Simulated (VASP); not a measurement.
The system is Tb2GeO.

```xyz
8
Lattice="0.0061 -0.0273 6.1481 -3.5929 3.5894 3.0533 -3.6982 -3.7220 3.0872" Properties=species:S:1:pos:R:3 pbc="T T T"
Tb   -2.4867    1.0909    3.0712
Tb   -4.8343   -1.3332    9.3376
Tb   -4.7376    1.0043    6.1518
Tb   -2.5052   -1.0593    6.2430
Ge   -7.1385   -0.1235   10.7981
Ge   -3.6806   -3.7268    4.4897
O    -3.6466   -0.1265    4.5077
O    -3.8089   -0.0877    7.6429
```

```yaml
Program: VASP 6.6.1
Task: relaxation of cell and atoms
Functional: PBE
Potentials_or_basis: VASP PAW PBE potentials, release 64 (Tb_3, Ge_d, O), 4f in core
Cutoff: 600 eV
k_mesh: 6 × 6 × 6
Occupations: gaussian, width 0.2 eV
Spin: no spin polarisation
```

At the start: pressure 3.1 GPa; volume 20.50 Å³/atom.

Where does the relaxation end?

Over 17 steps the energy falls by 80.3 meV/atom and the volume is 20.74 Å³/atom (+1.2 %); space group P1 (No. 1, to 0.1 Å) before, I4/mcm (No. 140, to 0.1 Å).

Step by step:
| step | energy change (eV) | largest force (eV/Å) | pressure (GPa) | volume (Å³) |
| --- | --- | --- | --- | --- |
| 1 | 0.0000 | 2.2565 | 3.10 | 163.98 |
| 2 | -0.3636 | 0.8277 | -3.87 | 173.45 |
| 3 | -0.3957 | 0.7839 | -2.54 | 171.08 |
| 4 | -0.5342 | 0.6212 | 0.63 | 165.35 |
| 5 | -0.5343 | 0.6392 | 0.77 | 165.12 |
| 6 | -0.5910 | 0.3941 | 0.32 | 165.66 |
| 7 | -0.6042 | 0.3851 | 0.08 | 166.08 |
| 8 | -0.6278 | 0.1992 | -0.29 | 166.56 |
| 9 | -0.6318 | 0.1491 | -0.50 | 166.85 |
| 10 | -0.6365 | 0.1519 | 0.55 | 165.10 |
| 11 | -0.6370 | 0.1340 | 0.31 | 165.51 |
| 12 | -0.6405 | 0.0881 | 0.07 | 165.84 |
| 13 | -0.6406 | 0.0928 | 0.02 | 165.90 |
| 14 | -0.6417 | 0.0407 | -0.06 | 166.06 |
| 15 | -0.6418 | 0.0454 | -0.10 | 166.14 |
| 16 | -0.6420 | 0.0301 | 0.13 | 165.77 |
| 17 | -0.6420 | 0.0237 | 0.05 | 165.91 |

Final structure:
```cif
data_structure
_symmetry_space_group_name_H-M 'P 1'
_symmetry_Int_Tables_number 1
_cell_length_a 6.0214
_cell_length_b 6.0528
_cell_length_c 6.0507
_cell_angle_alpha 75.661
_cell_angle_beta 60.158
_cell_angle_gamma 60.153
_cell_volume 165.91
loop_
_atom_site_label
_atom_site_type_symbol
_atom_site_fract_x
_atom_site_fract_y
_atom_site_fract_z
_atom_site_occupancy
Tb1 Tb 0.15768 0.49920 0.18558 1
Tb2 Tb 0.84248 0.50073 0.81437 1
Tb3 Tb 0.34297 0.81445 0.49923 1
Tb4 Tb 0.65668 0.18569 0.50100 1
Ge1 Ge 0.75123 0.00000 0.99989 1
Ge2 Ge 0.24854 0.00001 0.00010 1
O1 O 0.24999 0.49986 0.50007 1
O2 O 0.75043 0.50007 0.49976 1
```

Caveat: the run has no spin polarisation.

Cost: the PBE cell relaxation behind this (8 atoms in its input) took 35 min of wall time on 4 MPI ranks of AMD EPYC 9R45 (Zen 5). The command was `mpirun -np 4 vasp_std > vasp.out`. The host was shared, so the time is rough.
